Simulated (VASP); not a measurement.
Set up this calculation in VASP 6.6.1, as the native input.

| Item | Value |
| --- | --- |
| Task | single point |
| Functional | r2SCAN |
| Potentials or basis | VASP PAW PBE potentials, release 64 (Re) |
| Cutoff | 660 eV |
| k mesh | 15 × 15 × 15 |
| Occupations | fermi-dirac, width 0.05 eV |
| Spin | no spin polarisation |
| Dipole correction | no |
| Further INCAR settings | ALGO = Normal; EDIFF = 1e-06; NBANDS = 10 |

Crystal: Re.

```
Re
1.0
    -1.55709    1.55709    1.55709
     1.55709   -1.55709    1.55709
     1.55709    1.55709   -1.55709
Re
1
Direct
  0.00000 0.00000 0.00000
```

This isn't the form of Re at room conditions, which is hcp.

The input as run:

POSCAR

```
Re
1.0
   -1.5570899009      1.5570899009      1.5570899009
    1.5570899009     -1.5570899009      1.5570899009
    1.5570899009      1.5570899009     -1.5570899009
Re
1
Direct
    0.0000000000      0.0000000000      0.0000000000
```

INCAR.step1

```
SYSTEM = Re
PREC = Accurate ; ENCUT = 660
ISMEAR = -1 ; SIGMA = 0.05
LREAL = .False. ; LASPH = .True.
NELM = 120 ; NBANDS = 10
GGA = PE ; ALGO = Normal
EDIFF = 1E-5 ; LWAVE = .True.
LCHARG = .False. ; GGA_COMPAT = .False.
```

INCAR.step2

```
SYSTEM = Re
PREC = Accurate ; ENCUT = 660
EDIFF = 1E-6 ; ISMEAR = -1
SIGMA = 0.05 ; LREAL = .False.
LASPH = .True. ; NELM = 120
ALGO = Normal ; ISIF = 2
LWAVE = .False. ; LCHARG = .True.
METAGGA = R2SCAN ; LMIXTAU = .True.
LELF = .True. ; LVHAR = .True.
NBANDS = 10 ; ISTART = 1
GGA_COMPAT = .False.
```

KPOINTS

```
Automatic mesh
0
Gamma
  15 15 15
  0 0 0
```

Potentials or basis: VASP PAW PBE potentials, release 64 (Re).

Command:

```bash
$ cat potpaw_PBE.64/Re/POTCAR > POTCAR
$ cp INCAR.step1 INCAR
$ mpirun -np 1 vasp_std > vasp.out
$ cp INCAR.step2 INCAR
$ mpirun -np 1 vasp_std > vasp.out
```

It gave:

```json
{
  "Pressure": "-6.0 GPa",
  "Band gap on the k mesh": "zero (an odd number of electrons rules out a gap without spin polarisation)"
}
```

Caveat: the cell stands under tension; the PAW data sets were made with another functional, which shifts forces and pressure a little; spin-orbit coupling is left out, which moves the levels of the heavy elements.

Wall time 42 s on 1 thread of Intel Xeon 8481C, on a shared host, peak memory 0.17 GiB.
